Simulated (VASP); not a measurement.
BN, 2 atoms in the cell. Symmetry: I-4m2, No. 119, tetragonal system. The conventional cell has a = 2.588 Å, b = 2.588 Å, c = 3.608 Å, α = 90.00°, β = 90.00°, γ = 90.00°. Within 2.1 Å of B (site symmetry -4m2) lie 4 N at 1.58 Å. N (site symmetry -4m2) has 4 B at 1.58 Å within 2.1 Å. 

```yaml
Program: VASP 6.6.1
Task: single point
Functional: PBE
Potentials_or_basis: VASP PAW PBE potentials, release 64 (B, N)
Cutoff: 600 eV
k_mesh: 10 × 10 × 10
Occupations: gaussian, width 0.01 eV
Spin: no spin polarisation
Dipole_correction: no
Further_INCAR_settings: ALGO = Normal; EDIFF = 1e-06; NBANDS = 11
```

Potentials or basis: VASP PAW PBE potentials, release 64 (B, N).

Command:

```bash
$ cat potpaw_PBE.64/B/POTCAR potpaw_PBE.64/N/POTCAR > POTCAR
$ mpirun -np 1 vasp_std > vasp.out
```

Hardware: 1 thread of AMD EPYC 7R13 Processor (Zen 3), on a shared host.

**Question.** Estimate the wall time of this run.

**Answer.** Wall time 14 s on 1 thread of AMD EPYC 7R13 Processor (Zen 3), on a shared host, peak memory 0.11 GiB. Counts: scf iterations 12, k points 102.
